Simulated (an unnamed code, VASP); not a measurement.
## One calculation of GeSe5, two programs

```
Ge Se
1.0
     5.98450    0.00000    0.00000
     0.00000    5.98450    0.00000
     0.00000    0.00000    6.39810
Ge Se
1 5
Direct
  0.50000 0.50000 0.30635
  0.11917 0.28464 0.51718
  0.88083 0.71536 0.51718
  0.71536 0.11917 0.51718
  0.28464 0.88083 0.51718
  0.50000 0.50000 0.68316
```

Alike in both runs: functional PBE; k mesh 6 × 6 × 6; occupations gaussian, width 0.1 eV; no spin polarisation.

The unnamed code relaxed the structure, and its values are those at the end. VASP's run is a single point on that final structure, the one shown.

|  | VASP | unnamed code |
| --- | --- | --- |
| version | VASP 6.6.1 | unnamed code |
| potentials or method | VASP PAW PBE potentials, release 64 (Ge_d, Se) | scalar-relativistic, plane waves, PAW |
| plane-wave cutoff (eV) | 520 | 420 |
| valence electrons in the cell | 44 | 94 |

```csv
,VASP,unnamed code,unnamed code less VASP
gap on the k mesh at the Fermi level (eV),none,none,-
pressure (GPa),0.0,0.0,-0.02
rms of the force components (eV/Å),0.006,0.000,-0.0062
```

A gap of «none» marks a metal or a gap that the smearing closes. VASP's potentials hold 44 valence electrons a cell and the unnamed code's 94, so a difference there can come from the potentials and not from the codes.

How long it took:

|  | unnamed code | VASP |
| --- | --- | --- |
| wall time | 7.9 min | not given |
| run on | 1 thread | 1 core |
| processor | Arm Neoverse V2 | Intel Xeon Platinum 8488C (Sapphire Rapids) |
| launch command | `dft run input.yaml --threads 1 --pin off --max-ram 2560MiB --backend cpu --events-out ev --progress --plain --runs-dir out` | `mpirun -np 1 vasp_std > vasp.out` |

Each time is that of a single run on a host shared with other jobs, which can slow it. The unnamed code's time covers its whole relaxation, of 10 steps. The unnamed code was a development build.
